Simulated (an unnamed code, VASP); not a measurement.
# Two plane-wave programs on Ir

```
Ir
1.0
     2.75138   -0.20635    0.00000
    -1.55440    2.48594    0.00000
     0.00000    0.00000    4.46229
Ir
2
Cartesian
  1.3161 0.6911 3.3467
  -0.1191 1.5885 1.1156
```

Change from the starting cell: strain -0.1500 x Voigt [0, 0, 0, 0, 0, 1], atoms carried along.

Alike in both runs: task single point; functional PBE; k mesh 18 × 18 × 12; occupations gaussian, width 0.02 eV; no spin polarisation.

|  | VASP | unnamed code |
| --- | --- | --- |
| version | VASP 6.6.1 | unnamed code |
| potentials or method | VASP PAW PBE potentials, release 64 (Ir) | scalar-relativistic, plane waves, PAW |
| plane-wave cutoff (eV) | 520 | 420 |
| valence electrons in the cell | 18 | 34 |

VASP gave:

- gap on the k mesh at the Fermi level (eV): none
- pressure (GPa): 7.3
- traceless stress, the component that is largest in VASP (GPa): 26.99
- rms of the force components (eV/Å): 0.173

Q: What did the unnamed code give for the same quantities?

A: gap on the k mesh at the Fermi level (eV): none; pressure (GPa): 6.8; traceless stress, the component that is largest in VASP (GPa): 27.08; rms of the force components (eV/Å): 0.169.

Atom by atom the forces differ by 0.004 eV/Å (rms over components). A gap of «none» marks a metal or a gap that the smearing closes. VASP's potentials hold 18 valence electrons a cell and the unnamed code's 34, so a difference there can come from the potentials and not from the codes.

Neither program's run includes spin-orbit coupling.

Run times:

|  | VASP | unnamed code |
| --- | --- | --- |
| wall time | not given | 30 s |
| run on | 1 core | 1 thread |
| processor | virtual AMD Turin | Arm Neoverse V1 |
| launch command | `mpirun -np 1 vasp_std > vasp.out` | `dft run input.yaml --threads 1 --pin off --max-ram 2560MiB --backend cpu --events-out ev --progress --plain --runs-dir out` |

Each time is that of a single run on a host shared with other jobs, which can slow it. A time includes anything else that the run computed. The unnamed code was a development build.
